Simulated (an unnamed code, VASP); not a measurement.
# One calculation of NaAu7, two programs

```
Na Au
1.0
     0.00117    3.95870    4.15274
     4.40879   -0.01340    4.16492
     4.41106    3.96744   -0.01148
Na Au
1 7
Direct
  0.00011 0.99996 0.00004
  0.49980 0.49998 0.50002
  0.00006 0.50001 0.99995
  0.50006 0.99997 0.00007
  0.99979 0.49998 0.50002
  0.50006 0.00003 0.49998
  0.00006 0.00004 0.50001
  0.50006 0.50003 0.99992
```

Change from the starting cell: cell x1, atoms moved at random (sigma 0.05 Å) and cell strained at random (1.5 %), then relaxed without symmetry.

Alike in both runs: functional PBE; k mesh 4 × 4 × 4; occupations gaussian, width 0.2 eV; no spin polarisation.

The unnamed code relaxed the structure, and its values are those at the end. VASP's run is a single point on that final structure, the one shown.

|  | VASP | unnamed code |
| --- | --- | --- |
| version | VASP 6.6.1 | unnamed code |
| potentials or method | VASP PAW PBE potentials, release 64 (Na_pv, Au) | scalar-relativistic, plane waves, PAW |
| plane-wave cutoff (eV) | 520 | 420 |
| valence electrons in the cell | 84 | 142 |

The unnamed code gave:

- gap on the k mesh at the Fermi level (eV): none
- pressure (GPa): 0.0

Problem. What did VASP give for the same quantities?

Solution. gap on the k mesh at the Fermi level (eV): none; pressure (GPa): -0.2.

A gap of «none» marks a metal or a gap that the smearing closes. VASP's potentials hold 84 valence electrons a cell and the unnamed code's 142, so a difference there can come from the potentials and not from the codes.

Neither program's run includes spin-orbit coupling.

Cost of the runs:

- unnamed code: 204 s of wall time on 1 thread of an Intel Xeon Platinum 8488C (Sapphire Rapids), started by `dft run input.yaml --threads 1 --pin off --max-ram 2048MiB --backend cpu --events-out ev --progress --plain --runs-dir out`.

Each time is that of a single run on a host shared with other jobs, which can slow it. The unnamed code's time covers its whole relaxation, of 8 steps. The unnamed code was a development build. These times show the scale of the cost.
